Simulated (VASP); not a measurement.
# DyMgF (P4/mmm) in VASP: a series of runs

DyMgF is run at these levels: PBE; tasks: single point.

Everything below comes from runs of VASP 6.6.1. Logs are shortened: lines on timing, memory, paths and dates and some standing lists are left out, and cuts for length are marked.

### 1 The cell of the first run

The structure is tetragonal, space group P4/mmm (No. 123). Conventional cell: a = 3.680 Å, b = 3.680 Å, c = 4.206 Å, α = 90.00°, β = 90.00°, γ = 90.00°. Within 3.4 Å of Dy (site symmetry 4/mmm) lie 4 F at 2.60 Å and 8 Mg at 3.35 Å. Mg (site symmetry 4/mmm) has 2 F at 2.10 Å within 2.8 Å. Within 2.8 Å of F (site symmetry 4/mmm) lie 2 Mg at 2.10 Å and 4 Dy at 2.60 Å.

The cell was built from a structure type or drawn by symmetry, and may not be a known phase.

### 2 Single point, PBE

Input file INCAR:

```
PREC     = Accurate       # precision mode
ENCUT    = 600            # plane-wave cutoff, eV
EDIFF    = 1E-6           # SCF threshold, eV
ISMEAR   = 0              # smearing method
SIGMA    = 0.2            # smearing width, eV
LREAL    = False          # projectors in reciprocal space
LASPH    = True           # aspherical terms in the spheres
NELM     = 200            # most SCF steps
ALGO     = Normal         # electronic algorithm
ISIF     = 2              # what is computed and relaxed
LWAVE    = False          # write WAVECAR
LCHARG   = False          # write CHGCAR
GGA      = PE             # functional
NBANDS   = 16             # bands
GGA_COMPAT= False        
LMAXMIX  = 6              # l up to which the mixer works
```

Input file KPOINTS:

```
Automatic mesh
0
Gamma
  5 5 5
```

Input file POSCAR:

```
DyMgF
1.0
    3.6795634063      0.0000000000      0.0000000000
    0.0000000000      3.6795634063      0.0000000000
    0.0000000000      0.0000000000      4.2057227957
Dy Mg F
1 1 1
Direct
    0.0000000000      0.0000000000      0.0000000000
    0.5000000000      0.5000000000      0.5000000000
    0.5000000000      0.5000000000      0.0000000000
```

Potentials or basis: VASP PAW PBE potentials, release 64 (Dy_3, Mg, F), 4f in core.

The run is started by

```bash
$ cat potpaw_PBE.64/Dy_3/POTCAR potpaw_PBE.64/Mg/POTCAR potpaw_PBE.64/F/POTCAR > POTCAR
$ mpirun -np 1 vasp_std > vasp.out
```

OUTCAR:

```text
PREC = Accurate
   ENCUT = 600
   EDIFF = 1E-6
   ISMEAR = 0
   LREAL = False
   LASPH = True
   NELM = 200
   ISIF = 2
   GGA = PE

 ion  position               nearest neighbor table
   1  0.000  0.000  0.000-   3 2.60   3 2.60   3 2.60   3 2.60   2 3.35   2 3.35   2 3.35   2 3.35
                             2 3.35   2 3.35   2 3.35   2 3.35
   2  0.500  0.500  0.500-   3 2.10   3 2.10   1 3.35   1 3.35   1 3.35   1 3.35   1 3.35   1 3.35
                             1 3.35   1 3.35
   3  0.500  0.500  0.000-   2 2.10   2 2.10   1 2.60   1 2.60   1 2.60   1 2.60

  LATTYP: Found a simple tetragonal cell.
 ALAT       =     3.6795634063
 C/A-ratio  =     1.1429950598

  Lattice vectors:

 A1 = (   3.6795634063,   0.0000000000,   0.0000000000)
 A2 = (   0.0000000000,   3.6795634063,   0.0000000000)
 A3 = (   0.0000000000,   0.0000000000,   4.2057227957)

Analysis of symmetry for initial positions (statically):
=====================================================================
 Subroutine PRICEL returns:
 Original cell was already a primitive cell.

 Routine SETGRP: Setting up the symmetry group for a
 simple tetragonal supercell.

 Subroutine GETGRP returns: Found 16 space group operations
 (whereof 16 operations were pure point group operations)
 out of a pool of 16 trial point group operations.

The static configuration has the point symmetry D_4h.

Analysis of symmetry for dynamics (positions and initial velocities):
=====================================================================
 Subroutine PRICEL returns:
 Original cell was already a primitive cell.

 Routine SETGRP: Setting up the symmetry group for a
 simple tetragonal supercell.

 Subroutine GETGRP returns: Found 16 space group operations
 (whereof 16 operations were pure point group operations)
 out of a pool of 16 trial point group operations.

The dynamic configuration has the point symmetry D_4h.

 Subroutine INISYM returns: Found 16 space group operations
 (whereof 16 operations are pure point group operations),
 and found     1 'primitive' translations

----------------------------------------------------------------------------------------

                                     Primitive cell

  volume of cell :      56.9421

  direct lattice vectors                    reciprocal lattice vectors
     3.679563406  0.000000000  0.000000000     0.271771373  0.000000000  0.000000000
     0.000000000  3.679563406  0.000000000     0.000000000  0.271771373  0.000000000
     0.000000000  0.000000000  4.205722796     0.000000000  0.000000000  0.237771258

  length of vectors
     3.679563406  3.679563406  4.205722796     0.271771373  0.271771373  0.237771258

  position of ions in fractional coordinates (direct lattice)
     0.000000000  0.000000000  0.000000000
     0.500000000  0.500000000  0.500000000
     0.500000000  0.500000000  0.000000000

  ion indices of the primitive-cell ions
   primitive index   ion index
                 1           1
                 2           2
                 3           3

----------------------------------------------------------------------------------------

 KPOINTS: Automatic mesh

Automatic generation of k-mesh.
 Grid dimensions read from file:
 generate k-points for:    5    5    5

 Generating k-lattice:

  Cartesian coordinates                     Fractional coordinates (reciprocal lattice)
     0.054354275  0.000000000  0.000000000     0.200000000  0.000000000  0.000000000
     0.000000000  0.054354275  0.000000000     0.000000000  0.200000000  0.000000000
     0.000000000  0.000000000  0.047554252     0.000000000  0.000000000  0.200000000

  Length of vectors
     0.054354275  0.054354275  0.047554252

  Shift w.r.t. Gamma in fractional coordinates (k-lattice)
     0.000000000  0.000000000  0.000000000

 Subroutine IBZKPT returns following result:
 ===========================================

 Found     18 irreducible k-points:

 Following reciprocal coordinates:
            Coordinates               Weight
  0.000000  0.000000  0.000000      1.000000
  0.200000  0.000000  0.000000      4.000000
  0.400000  0.000000  0.000000      4.000000
  0.200000  0.200000  0.000000      4.000000
  0.400000  0.200000  0.000000      8.000000
  0.400000  0.400000  0.000000      4.000000
[... 10 lines left out ...]
  0.400000  0.200000  0.400000     16.000000
  0.400000  0.400000  0.400000      8.000000
   k-points           NKPTS =     18   k-points in BZ     NKDIM =     18   number of bands    NBANDS=     16
   number of dos      NEDOS =    301   number of ions     NIONS =      3
   total plane-waves  NPLWV =  32400
   dimension x,y,z NGX =    30 NGY =   30 NGZ =   36
   dimension x,y,z NGXF=    60 NGYF=   60 NGZF=   72
   ions per type =               1   1   1
   NGX,Y,Z   is equivalent  to a cutoff of  13.55, 13.55, 14.23 a.u.
   NGXF,Y,Z  is equivalent  to a cutoff of  27.11, 27.11, 28.46 a.u.
 SYSTEM =  unknown system
   PREC   = accura    normal or accurate (medium, high low for compatibility)
   ISTART =      0    job   : 0-new  1-cont  2-samecut
   ICHARG =      2    charge: 1-file 2-atom 10-const
   ISPIN  =      1    spin polarized calculation?
   LNONCOLLINEAR =      F non collinear calculations
   LSORBIT =      F    spin-orbit coupling
   LASPH  =      T    aspherical Exc in radial PAW
   ENCUT  =  600.0 eV  44.10 Ry    6.64 a.u.   7.35  7.35  8.40*2*pi/ulx,y,z
   NELM   =    200;   NELMIN=  2; NELMDL= -5     # of ELM steps
   EDIFF  = 0.1E-05   stopping-criterion for ELM
   LREAL  =      F    real-space projection
   EDIFFG = 0.1E-04   stopping-criterion for IOM
   NSW    =      0    number of steps for IOM
   IBRION =     -1    ionic relax: 0-MD 1-quasi-New 2-CG
   NFREE  =      0    steps in history (QN), initial steepest desc. (CG)
   ISIF   =      2    stress and relaxation
   ISYM   =      2    0-nonsym 1-usesym 2-fastsym
   POTIM  = 0.5000    time-step for ionic-motion
   TEBEG  =    0.0;   TEEND  =   0.0 temperature during run
   PSTRESS=    0.0 pullay stress
   NELECT =      18.0000    total number of electrons
   NUPDOWN=      -1.0000    fix difference up-down
   EMIN   =  10.00;   EMAX   =-10.00  energy-range for DOS
   EFERMI =   0.00;   METHOD = LEGACY
   ISMEAR =     0;   SIGMA  =   0.20  broadening in eV -4-tet -1-fermi 0-gaus
   EFERMI_NEDOS =   21; number of points for ismear=-14 and -15
   IALGO  =     38    algorithm
   IMIX   =      4    mixing-type and parameters
     AMIX     =   0.40;   BMIX     =  1.00
     AMIX_MAG =   1.60;   BMIX_MAG =  1.00
  volume/ion in A,a.u.               =      18.98       128.09
  Fermi-wavevector in a.u.,A,eV,Ry     =   1.115205  2.107431 16.921314  1.243682
  Thomas-Fermi vector in A             =   2.251807
   LORBIT       =      0    0 simple, 1 ext, 2 COOP (PROOUT), +10 PAW based schemes
   GGA     = PE    functional components
   LHFCALC =     F    Hartree Fock is set to
   AEXX    =    0.0000 exact exchange contribution
   IVDW    =     0    specifies the selected vdW correction
   LEPSILON=     F    determine dielectric tensor
   LRPA    =     F    only Hartree local field effects (RPA)
 non-spin polarized calculation
 Gauss-broadening in eV      SIGMA  =   0.20
  energy-cutoff  :      600.00
  volume of cell :       56.94
 maximum number of plane-waves:      1953
 NGX is ok and might be reduce to    30
   NGX = 15   NGY = 15   NGZ = 17

 number of electron      17.9999994 magnetization

 Free energy of the ion-electron system (eV)
  ---------------------------------------------------
  ext. energy  EPLUGINS =         0.00000000
  ---------------------------------------------------
  free energy    TOTEN  =       -12.10035237 eV

  energy without entropy =      -12.08603115  energy(sigma->0) =      -12.09319176

 E-fermi :   4.2834     XC(G=0):  -9.8354

 val. band max:        4.0807439637   @ k =   0.2000   0.2000   0.2000
 cond. band min:       4.3352756696   @ k =   0.2000   0.0000   0.4000
 fundamental gap:      0.2545317059
 Fermi energy:         4.2834386834

 k-point     1 :       0.0000    0.0000    0.0000
  band No.  band energies     occupation
      1     -22.7020      2.00000
      2     -20.0538      2.00000
      3     -20.0538      2.00000
      4     -19.9735      2.00000
      5      -4.5635      2.00000
      6      -3.9708      2.00000
[... 8 lines left out ...]
     15      10.2539      0.00000
     16      10.2539      0.00000

 k-point     2 :       0.2000    0.0000    0.0000
  band No.  band energies     occupation
      1     -22.7902      2.00000
      2     -20.0388      2.00000
      3     -20.0012      2.00000
      4     -19.9635      2.00000
      5      -4.5794      2.00000
      6      -4.3554      2.00000
[... 8 lines left out ...]
     15       9.5864      0.00000
     16      10.7236      0.00000

 k-point     3 :       0.4000    0.0000    0.0000
  band No.  band energies     occupation
      1     -22.9263      2.00000
      2     -20.0144      2.00000
      3     -19.9474      2.00000
      4     -19.9212      2.00000
      5      -4.8546      2.00000
      6      -4.6070      2.00000
[... 8 lines left out ...]
     15       9.8103      0.00000
     16      12.0158      0.00000

 k-point     4 :       0.2000    0.2000    0.0000
  band No.  band energies     occupation
      1     -22.8125      2.00000
      2     -20.1397      2.00000
      3     -19.9540      2.00000
      4     -19.9407      2.00000
      5      -4.5848      2.00000
      6      -4.5739      2.00000
[... 8 lines left out ...]
     15       8.5262      0.00000
     16      10.6825      0.00000
[... 210 lines left out ...]
 k-point    16 :       0.2000    0.2000    0.4000
  band No.  band energies     occupation
      1     -22.7894      2.00000
      2     -20.1347      2.00000
      3     -20.0112      2.00000
      4     -19.9360      2.00000
      5      -4.9279      2.00000
      6      -4.5435      2.00000
[... 8 lines left out ...]
     15      10.6332      0.00000
     16      11.1458      0.00000

 k-point    17 :       0.4000    0.2000    0.4000
  band No.  band energies     occupation
      1     -22.8315      2.00000
      2     -20.1337      2.00000
      3     -19.9947      2.00000
      4     -19.9928      2.00000
      5      -4.8888      2.00000
      6      -4.6284      2.00000
[... 8 lines left out ...]
     15       9.4380      0.00000
     16      10.6927      0.00000

 k-point    18 :       0.4000    0.4000    0.4000
  band No.  band energies     occupation
      1     -22.7051      2.00000
      2     -20.2704      2.00000
      3     -20.1911      2.00000
      4     -19.9764      2.00000
      5      -4.7729      2.00000
      6      -4.3088      2.00000
[... 8 lines left out ...]
     15       8.9354      0.00000
     16      10.3342      0.00000

------------------------ aborting loop because EDIFF is reached ----------------------------------------

  FORCE on cell =-STRESS in cart. coord.  units (eV):
  Direction    XX          YY          ZZ          XY          YZ          ZX
  --------------------------------------------------------------------------------------
  -------------------------------------------------------------------------------------
  Total        0.0124120      0.0124120      0.0981885      0.0000000      0.0000000     -0.0000000
  in kB        0.3492363      0.3492363      2.7627271      0.0000000      0.0000000     -0.0000000
  external PRESSURE =       1.1537332 kB  Pullay stress =       0.0000000 kB

 VOLUME and BASIS-vectors are now :
 -----------------------------------------------------------------------------
  energy-cutoff  :      600.00
  volume of cell :       56.94
      direct lattice vectors                 reciprocal lattice vectors
     3.679563406  0.000000000  0.000000000     0.271771373  0.000000000  0.000000000
     0.000000000  3.679563406  0.000000000     0.000000000  0.271771373  0.000000000
     0.000000000  0.000000000  4.205722796     0.000000000  0.000000000  0.237771258

 POSITION                                       TOTAL-FORCE (eV/Angst)
 -----------------------------------------------------------------------------------
      0.00000      0.00000      0.00000         0.000000      0.000000      0.000000
      1.83978      1.83978      2.10286         0.000000      0.000000      0.000000
      1.83978      1.83978      0.00000         0.000000      0.000000      0.000000
 -----------------------------------------------------------------------------------
    total drift:                                0.000000      0.000000     -0.000000

  FREE ENERGIE OF THE ION-ELECTRON SYSTEM (eV)
  ---------------------------------------------------
  free  energy   TOTEN  =       -12.1003523712 eV

  energy  without entropy=      -12.0860311548  energy(sigma->0) =      -12.09319176
```

Wall time 8.5 s (1 thread of AMD EPYC 9R45 (Zen 5), shared host); peak memory 0.17 GiB.

What came out:

```yaml
Free_energy: -12.1004 eV
Pressure: 0.1 GPa
Band_gap_on_the_k_mesh: zero (bands 9 and 10 overlap by 0.96 eV)
```

Stress tensor (GPa, compression positive):
```
0.03 0.00 0.00
0.00 0.03 0.00
0.00 0.00 0.28
```

Caveat: spin-orbit coupling is left out, which moves the levels of the heavy elements; the 4f electrons are frozen in the core, so they carry no moment and show no levels; the run has no spin polarisation. With open d or f shells a metallic result of PBE can be an artefact of self-interaction; +U or a hybrid may open a gap.

### 3 Single point, PBE

This run uses another cell than the first one, of 24.11 Å³/atom.

Input file INCAR:

```
ALGO = Normal
EDIFF = 1E-6
ENCUT = 600
GGA = PE
GGA_COMPAT = False
ISIF = 2
ISMEAR = 0
LASPH = True
LCHARG = True
LELF = True
LMAXMIX = 6
LREAL = False
LVHAR = True
LWAVE = False
NBANDS = 16
NELM = 200
PREC = Accurate
SIGMA = 0.2
```

Input file KPOINTS:

```
k-points
0
Gamma
  5 5 5
```

Input file POSCAR:

```
DyMgF
1.0
    4.0800887974      0.0000000000      0.0000000000
    0.0000000000      4.0800887974      0.0000000000
    0.0000000000      0.0000000000      4.3442289019
Dy Mg F
1 1 1
Direct
    0.0000000000      0.0000000000      0.5000000000
    0.5000000000      0.5000000000      0.0000000000
    0.0000000000      0.0000000000      0.0000000000
```

Potentials or basis: VASP PAW PBE potentials, release 64 (Dy_3, Mg, F), 4f in core.

The run is started by

```bash
$ cat potpaw_PBE.64/Dy_3/POTCAR potpaw_PBE.64/Mg/POTCAR potpaw_PBE.64/F/POTCAR > POTCAR
$ mpirun -np 1 vasp_std > vasp.out
```

It took 14 s on 1 thread of AMD EPYC 9R45 (Zen 5), shared host; peak memory 0.19 GiB.

It converged, with:

```yaml
Free_energy: -11.9025 eV
Pressure: 0.5 GPa
Band_gap_on_the_k_mesh: zero (bands 9 and 10 overlap by 0.44 eV)
```

Stress tensor (GPa, compression positive):
```
-0.04  0.00  0.00
 0.00 -0.04  0.00
 0.00  0.00  1.69
```

Levels at points of the mesh, in eV from the Fermi level:
```tsv
k point	band 5	band 6	band 7	band 8	band 9	band 10	band 11	band 12	band 13	band 14
(0.00, 0.00, 0.00)	-7.29	-7.29	-7.04	-4.86	-0.38	2.16	2.21	2.21	2.80	2.84
```

Caveat: spin-orbit coupling is left out, which moves the levels of the heavy elements; the 4f electrons are frozen in the core, so they carry no moment and show no levels; the run has no spin polarisation.
